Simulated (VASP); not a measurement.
# Sb: single point with PBE

Sb, a slab with vacuum:

```
CELL_PARAMETERS angstrom
4.37163 0.00000 0.00000
-2.18581 3.78594 0.00000
0.00000 0.00000 17.63300
ATOMIC_POSITIONS crystal
Sb 0.33333 0.66667 0.45369
Sb 0.66667 0.33333 0.54631
```

This cell differs from its parent crystal: plane stretched by 1.06.

```
Program             : VASP 6.6.1
Task                : single point
Functional          : PBE
Potentials or basis : VASP PAW PBE potentials, release 64 (Sb)
Cutoff              : 400 eV
k mesh              : 9 × 9 × 1
Occupations         : fermi-dirac, width 0.05 eV
Spin                : no spin polarisation
```

| Item | Value |
| --- | --- |
| Largest force | 0.560 eV/Å |
| Band gap on the k mesh | 1.17 eV (least direct gap 1.18 eV) |

Forces in eV/Å, atoms in the order of the input:
```
Sb   0.000  0.000  0.560
Sb   0.000  0.000 -0.560
```

Levels at points of the mesh, in eV from the valence-band top:
```csv
k point,band 3,band 4,band 5,band 6,band 7,band 8
"(0.00, 0.00, 0.00)",-0.04,-0.04,-0.01,1.17,2.63,2.63
```

Run time: 62 s on 1 thread of Intel Xeon 8481C, with other jobs on the host, peak memory 0.3 GiB.

Caveat: the cell differs from its parent crystal (plane stretched by 1.06); spin-orbit coupling is left out, which moves the levels of the heavy elements.
